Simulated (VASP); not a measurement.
# MgI2 (Fm-3m) in VASP: further runs

Aim: see how the results for MgI2 move with the level of theory and the settings. Levels: PBE, PBEsol. Tasks: single point.

Everything below comes from runs of VASP 6.6.1. Logs are shortened: lines on timing, memory, paths and dates and some standing lists are left out, and cuts for length are marked.

### 1 The cell of the first run

Symmetry: Fm-3m, No. 225, cubic system. The conventional cell has a = 7.511 Å, b = 7.511 Å, c = 7.511 Å, α = 90.00°, β = 90.00°, γ = 90.00°. Mg (site symmetry m-3m) has 8 I at 3.25 Å within 4.3 Å. Within 4.3 Å of I (site symmetry -43m) lie 4 Mg at 3.25 Å and 6 I at 3.76 Å.

### 2 Single point, PBE, non-collinear spin, zero start, spin-orbit coupling

Contents of INCAR:

```
SYSTEM = MgI2
PREC = Accurate ; ENCUT = 600
EDIFF = 1E-6 ; ISMEAR = -1
SIGMA = 0.02 ; LREAL = .FALSE.
LASPH = .TRUE. ; NELM = 200
ALGO = Normal ; ISIF = 2
LWAVE = .FALSE. ; LCHARG = .TRUE.
LNONCOLLINEAR = .TRUE. ; MAGMOM = 0 0 0 0 0 0 0 0 0
LORBIT = 11 ; LSORBIT = .TRUE.
GGA_COMPAT = .FALSE. ; LORBMOM = .TRUE.
GGA = PE ; LVHAR = .TRUE.
NBANDS = 29
```

Contents of KPOINTS:

```
regular mesh
0
G
  4 4 4
  0 0 0
```

Contents of POSCAR:

```
MgI2
1.0
    0.0000000000      3.7557205885      3.7557205885
    3.7557205885      0.0000000000      3.7557205885
    3.7557205885      3.7557205885      0.0000000000
Mg I
1 2
Direct
    0.0000000000      0.0000000000      0.0000000000
    0.2500000000      0.2500000000      0.2500000000
    0.7500000000      0.7500000000      0.7500000000
```

Potentials or basis: VASP PAW PBE potentials, release 64 (Mg, I).

On the command line:

```bash
$ cat potpaw_PBE.64/Mg/POTCAR potpaw_PBE.64/I/POTCAR > POTCAR
$ mpirun -np 1 vasp_ncl > vasp.out
```

OUTCAR:

```text
SYSTEM = MgI2
   PREC = Accurate
   ENCUT = 600
   EDIFF = 1E-6
   ISMEAR = -1
   LREAL = .FALSE.
   LASPH = .TRUE.
   NELM = 200
   ISIF = 2
   LNONCOLLINEAR = .TRUE.
   LORBIT = 11
   LSORBIT = .TRUE.
   GGA = PE

 ion  position               nearest neighbor table
   1  0.000  0.000  0.000-   3 3.25   3 3.25   3 3.25   2 3.25   2 3.25   2 3.25   3 3.25   2 3.25

   2  0.250  0.250  0.250-   1 3.25   1 3.25   1 3.25   1 3.25
   3  0.750  0.750  0.750-   1 3.25   1 3.25   1 3.25   1 3.25

  LATTYP: Found a face centered cubic cell.
 ALAT       =     7.5114411770

  Lattice vectors:

 A1 = (   0.0000000000,   3.7557205885,   3.7557205885)
 A2 = (   3.7557205885,   0.0000000000,   3.7557205885)
 A3 = (   3.7557205885,   3.7557205885,   0.0000000000)

Analysis of symmetry for initial positions (statically):
=====================================================================
 Subroutine PRICEL returns:
 Original cell was already a primitive cell.

 Routine SETGRP: Setting up the symmetry group for a
 face centered cubic supercell.

 Subroutine GETGRP returns: Found 48 space group operations
 (whereof 48 operations were pure point group operations)
 out of a pool of 48 trial point group operations.

The static configuration has the point symmetry O_h .

Analysis of symmetry for dynamics (positions and initial velocities):
=====================================================================
 Subroutine PRICEL returns:
 Original cell was already a primitive cell.

 Routine SETGRP: Setting up the symmetry group for a
 face centered cubic supercell.

 Subroutine GETGRP returns: Found 48 space group operations
 (whereof 48 operations were pure point group operations)
 out of a pool of 48 trial point group operations.

The dynamic configuration has the point symmetry O_h .

Analysis of structural, dynamic, and magnetic symmetry:
=====================================================================
 Subroutine PRICEL returns:
 Original cell was already a primitive cell.

 Routine SETGRP: Setting up the symmetry group for a
 face centered cubic supercell.

 Subroutine GETGRP returns: Found 48 space group operations
 (whereof 48 operations were pure point group operations)
 out of a pool of 48 trial point group operations.

The overall configuration has the point symmetry O_h .

 Subroutine INISYM returns: Found 48 space group operations
 (whereof 48 operations are pure point group operations),
 and found     1 'primitive' translations

----------------------------------------------------------------------------------------

                                     Primitive cell
[... 405 lines left out ...]
      5.63358      5.63358      5.63358         0.000000      0.000000      0.000000
 -----------------------------------------------------------------------------------
    total drift:                               -0.000000     -0.000000     -0.000000

  FREE ENERGIE OF THE ION-ELECTRON SYSTEM (eV)
  ---------------------------------------------------
  free  energy   TOTEN  =        -6.6763986342 eV

  energy  without entropy=       -6.6763986160  energy(sigma->0) =       -6.67639863

 orbital moment (x)

 # of ion     p       d       tot
 ----------------------------------------
  1        -0.000  -0.000  -0.000
  2         0.000  -0.000  -0.000
  3         0.000   0.000   0.000
 ----------------------------------------
           -0.000  -0.000  -0.000

 orbital moment (y)

 # of ion     p       d       tot
 ----------------------------------------
  1         0.000   0.000   0.000
  2         0.000   0.000   0.000
  3         0.000   0.000   0.000
 ----------------------------------------
            0.000   0.000   0.000

 orbital moment (z)

 # of ion     p       d       tot
 ----------------------------------------
  1         0.000   0.000   0.000
  2         0.000   0.000   0.000
  3         0.000   0.000   0.000
 ----------------------------------------
            0.000   0.000   0.000

 Spin-Orbit-Coupling matrix elements

 Ion:    1  E_soc:     -0.0000528
 l=   1
     0.0000000    -0.0000087    -0.0000087
    -0.0000087     0.0000000    -0.0000087
    -0.0000087    -0.0000087     0.0000000
 l=   2
     0.0000000    -0.0000000     0.0000000    -0.0000000    -0.0000001
    -0.0000000     0.0000000    -0.0000001    -0.0000000    -0.0000000
     0.0000000    -0.0000001     0.0000000    -0.0000001     0.0000000
    -0.0000000    -0.0000000    -0.0000001     0.0000000    -0.0000000
    -0.0000001    -0.0000000     0.0000000    -0.0000000     0.0000000
 l=   3
     0.0000000     0.0000000     0.0000000     0.0000000     0.0000000     0.0000000     0.0000000
     0.0000000     0.0000000     0.0000000     0.0000000     0.0000000     0.0000000     0.0000000
     0.0000000     0.0000000     0.0000000     0.0000000     0.0000000     0.0000000     0.0000000
     0.0000000     0.0000000     0.0000000     0.0000000     0.0000000     0.0000000     0.0000000
[... 29 lines left out ...]
 l=   2
     0.0000000    -0.0000057     0.0000000    -0.0000057    -0.0000621
    -0.0000057     0.0000000    -0.0000466    -0.0000057    -0.0000155
     0.0000000    -0.0000466     0.0000000    -0.0000466     0.0000000
    -0.0000057    -0.0000057    -0.0000466     0.0000000    -0.0000155
    -0.0000621    -0.0000155     0.0000000    -0.0000155     0.0000000
 l=   3
     0.0000000     0.0000000     0.0000000     0.0000000     0.0000000     0.0000000     0.0000000
     0.0000000     0.0000000     0.0000000     0.0000000     0.0000000     0.0000000     0.0000000
     0.0000000     0.0000000     0.0000000     0.0000000     0.0000000     0.0000000     0.0000000
     0.0000000     0.0000000     0.0000000     0.0000000     0.0000000     0.0000000     0.0000000
     0.0000000     0.0000000     0.0000000     0.0000000     0.0000000     0.0000000     0.0000000
     0.0000000     0.0000000     0.0000000     0.0000000     0.0000000     0.0000000     0.0000000
     0.0000000     0.0000000     0.0000000     0.0000000     0.0000000     0.0000000     0.0000000

 total charge

# of ion       s       p       d       tot
------------------------------------------
    1        0.121   0.070   0.015   0.206
    2        1.515   2.793   0.014   4.322
    3        1.515   2.793   0.014   4.322
--------------------------------------------------
tot          3.152   5.656   0.042   8.850

 magnetization (x)

# of ion       s       p       d       tot
------------------------------------------
    1        0.000   0.000  -0.000  -0.000
    2        0.000   0.000   0.000   0.000
    3        0.000   0.000   0.000   0.000
--------------------------------------------------
tot          0.000   0.000  -0.000   0.000

 magnetization (y)

# of ion       s       p       d       tot
------------------------------------------
    1        0.000   0.000  -0.000  -0.000
    2        0.000   0.000   0.000   0.000
    3        0.000   0.000   0.000   0.000
--------------------------------------------------
tot          0.000   0.000  -0.000  -0.000

 magnetization (z)

# of ion       s       p       d       tot
------------------------------------------
    1       -0.000   0.000   0.000   0.000
    2        0.000   0.000   0.000   0.000
    3        0.000   0.000   0.000   0.000
--------------------------------------------------
tot         -0.000   0.000   0.000   0.000
```

OSZICAR:

```text
N       E                     dE             d eps       ncg     rms          rms(c)
DAV:   1     0.844735434167E+02    0.84474E+02   -0.61063E+03   464   0.984E+02
DAV:   2     0.143862693975E+01   -0.83035E+02   -0.75376E+02   615   0.145E+02
DAV:   3    -0.694467248674E+01   -0.83833E+01   -0.83241E+01   577   0.491E+01
DAV:   4    -0.713347659086E+01   -0.18880E+00   -0.18873E+00   571   0.855E+00
DAV:   5    -0.713952539807E+01   -0.60488E-02   -0.60488E-02   573   0.161E+00    0.623E+00
DAV:   6    -0.676761222201E+01    0.37191E+00   -0.25974E-01   484   0.257E+00    0.392E+00
DAV:   7    -0.668006894706E+01    0.87543E-01   -0.14157E-01   510   0.186E+00    0.245E+00
DAV:   8    -0.667832612902E+01    0.17428E-02   -0.99175E-03   607   0.530E-01    0.894E-01
DAV:   9    -0.667647141371E+01    0.18547E-02   -0.90099E-03   489   0.486E-01    0.265E-01
DAV:  10    -0.667637553227E+01    0.95881E-04   -0.34661E-04   556   0.113E-01    0.122E-01
DAV:  11    -0.667638490899E+01   -0.93767E-05   -0.12942E-05   536   0.219E-02    0.979E-02
DAV:  12    -0.667639802818E+01   -0.13119E-04   -0.30714E-05   494   0.326E-02    0.169E-02
DAV:  13    -0.667639863418E+01   -0.60600E-06   -0.72751E-06   552   0.123E-02
   1 F= -.66763986E+01 E0= -.66763986E+01  d E =-.181392E-07  mag=     0.0000    -0.0000     0.0000
```

stdout:

```text
POSCAR found type information on POSCAR MgI
 POSCAR found :  2 types and       3 ions
 scaLAPACK will be used
 LDA part: xc-table for (Slater+PW92), standard interpolation
 POSCAR, INCAR and KPOINTS ok, starting setup
 FFT: planning ... GRIDC
 FFT: planning ... GRID_SOFT
 FFT: planning ... GRID
 WAVECAR not read
 entering main loop
```

Run time: 1.9 min. Hardware: 1 thread of Intel Xeon (Emerald Rapids), shared host; peak memory 0.56 GiB.

What came out:

- Free energy: -6.6764 eV
- Pressure: 0.2 GPa
- Net moment: 0.00 μB per cell
- Valence electrons inside the program's atomic spheres: Mg 0.21; I 4.32

Moments on the atoms (μB; x, y, z):
```
Mg  0.00 0.00 0.00
I   0.00 0.00 0.00
I   0.00 0.00 0.00
```

Caveat: the k points lie up to 0.36 Å⁻¹ apart; the structure was generated, so it needn't be the stable form of MgI2.

### 3 Single point, PBEsol

Contents of INCAR:

```
SYSTEM = MgI2
PREC = Accurate
ENCUT = 600
EDIFF = 1E-6
ISMEAR = 0
SIGMA = 0.01
LREAL = .False.
LASPH = .True.
NELM = 120
ALGO = Normal
ISIF = 2
LWAVE = .False.
LCHARG = .True.
GGA = PS
LELF = .True.
LVHAR = .True.
NBANDS = 15
GGA_COMPAT = .False.
```

Contents of KPOINTS:

```
regular mesh
0
Gamma
  6 6 6
  0 0 0
```

POSCAR is that of step 2.

Potentials or basis: VASP PAW PBE potentials, release 64 (Mg, I).

On the command line:

```bash
$ cat potpaw_PBE.64/Mg/POTCAR potpaw_PBE.64/I/POTCAR > POTCAR
$ mpirun -np 1 vasp_std > vasp.out
```

OUTCAR:

```text
SYSTEM = MgI2
   PREC = Accurate
   ENCUT = 600
   EDIFF = 1E-6
   ISMEAR = 0
   LREAL = .False.
   LASPH = .True.
   NELM = 120
   ISIF = 2
   GGA = PS

 ion  position               nearest neighbor table
   1  0.000  0.000  0.000-   3 3.25   3 3.25   3 3.25   2 3.25   2 3.25   2 3.25   3 3.25   2 3.25

   2  0.250  0.250  0.250-   1 3.25   1 3.25   1 3.25   1 3.25
   3  0.750  0.750  0.750-   1 3.25   1 3.25   1 3.25   1 3.25

  LATTYP: Found a face centered cubic cell.
 ALAT       =     7.5114411770

  Lattice vectors:

 A1 = (   0.0000000000,   3.7557205885,   3.7557205885)
 A2 = (   3.7557205885,   0.0000000000,   3.7557205885)
 A3 = (   3.7557205885,   3.7557205885,   0.0000000000)

Analysis of symmetry for initial positions (statically):
=====================================================================
 Subroutine PRICEL returns:
 Original cell was already a primitive cell.

 Routine SETGRP: Setting up the symmetry group for a
 face centered cubic supercell.

 Subroutine GETGRP returns: Found 48 space group operations
 (whereof 48 operations were pure point group operations)
 out of a pool of 48 trial point group operations.

The static configuration has the point symmetry O_h .

Analysis of symmetry for dynamics (positions and initial velocities):
=====================================================================
 Subroutine PRICEL returns:
 Original cell was already a primitive cell.

 Routine SETGRP: Setting up the symmetry group for a
 face centered cubic supercell.

 Subroutine GETGRP returns: Found 48 space group operations
 (whereof 48 operations were pure point group operations)
 out of a pool of 48 trial point group operations.

The dynamic configuration has the point symmetry O_h .

 Subroutine INISYM returns: Found 48 space group operations
 (whereof 48 operations are pure point group operations),
 and found     1 'primitive' translations

----------------------------------------------------------------------------------------

                                     Primitive cell
[... 115 lines left out ...]
 non-spin polarized calculation
 Gauss-broadening in eV      SIGMA  =   0.01
  energy-cutoff  :      600.00
  volume of cell :      105.95
 maximum number of plane-waves:      3582
   NGX = 21   NGY = 21   NGZ = 21

 number of electron      16.0000000 magnetization

 Free energy of the ion-electron system (eV)
  ---------------------------------------------------
  ext. energy  EPLUGINS =         0.00000000
  ---------------------------------------------------
  free energy    TOTEN  =        -7.14865095 eV

  energy without entropy =       -7.14865095  energy(sigma->0) =       -7.14865095

 E-fermi :   3.2474     XC(G=0):  -8.2677

 val. band max:        3.1730379700   @ k =   0.5000   0.5000   0.0000
 cond. band min:       3.7239671558   @ k =   0.0000   0.0000   0.0000
 fundamental gap:      0.5509291858
 Fermi energy:         3.2474449323

 k-point     1 :       0.0000    0.0000    0.0000
  band No.  band energies     occupation
      1      -9.8036      2.00000
      2      -8.2365      2.00000
      3       0.1897      2.00000
      4       0.1897      2.00000
      5       0.1897      2.00000
      6       2.0560      2.00000
      7       2.0560      2.00000
      8       2.0560      2.00000
      9       3.7240      0.00000
     10       6.2040      0.00000
     11       6.2040      0.00000
     12       6.2040      0.00000
     13       8.2541      0.00000
     14       8.2541      0.00000
[... 257 lines left out ...]
      2      -8.8604      2.00000
      3      -1.5722      2.00000
      4      -0.8412      2.00000
      5       0.0128      2.00000
      6       1.5460      2.00000
      7       2.7734      2.00000
      8       3.0497      2.00000
      9       4.7783      0.00000
     10       7.6854      0.00000
     11       7.9920      0.00000
     12       8.9612      0.00000
     13      10.5064      0.00000
     14      10.6939      0.00000
     15      10.8697      0.00000

------------------------ aborting loop because EDIFF is reached ----------------------------------------

  FORCE on cell =-STRESS in cart. coord.  units (eV):
  Direction    XX          YY          ZZ          XY          YZ          ZX
  --------------------------------------------------------------------------------------
  -------------------------------------------------------------------------------------
  Total       -0.7748798     -0.7748798     -0.7748798      0.0000000      0.0000000     -0.0000000
  in kB      -11.7175039    -11.7175039    -11.7175039      0.0000000      0.0000000     -0.0000000
  external PRESSURE =     -11.7175039 kB  Pullay stress =       0.0000000 kB

 VOLUME and BASIS-vectors are now :
 -----------------------------------------------------------------------------
  energy-cutoff  :      600.00
  volume of cell :      105.95
      direct lattice vectors                 reciprocal lattice vectors
     0.000000000  3.755720589  3.755720589    -0.133130244  0.133130244  0.133130244
     3.755720589  0.000000000  3.755720589     0.133130244 -0.133130244  0.133130244
     3.755720589  3.755720589  0.000000000     0.133130244  0.133130244 -0.133130244

 POSITION                                       TOTAL-FORCE (eV/Angst)
 -----------------------------------------------------------------------------------
      0.00000      0.00000      0.00000         0.000000     -0.000000     -0.000000
      1.87786      1.87786      1.87786         0.000000      0.000000      0.000000
      5.63358      5.63358      5.63358        -0.000000     -0.000000     -0.000000
 -----------------------------------------------------------------------------------
    total drift:                               -0.000000     -0.000000     -0.000000

  FREE ENERGIE OF THE ION-ELECTRON SYSTEM (eV)
  ---------------------------------------------------
  free  energy   TOTEN  =        -7.1486509542 eV

  energy  without entropy=       -7.1486509542  energy(sigma->0) =       -7.14865095
```

It took 21 s on 1 thread of Intel Xeon 8481C, shared host; peak memory 0.26 GiB.

What came out:

| Property | Result |
| --- | --- |
| Free energy | -7.1487 eV |
| Pressure | -1.2 GPa |
| Band gap on the k mesh | 0.55 eV (least direct gap 1.02 eV) |

Caveat: the structure was generated, so it needn't be the stable form of MgI2; semilocal functionals underestimate gaps, and a narrow one can read as zero; the PAW data sets were made with another functional, which shifts forces and pressure a little; spin-orbit coupling is left out, which moves the levels of the heavy elements. A k mesh can miss the band edges.
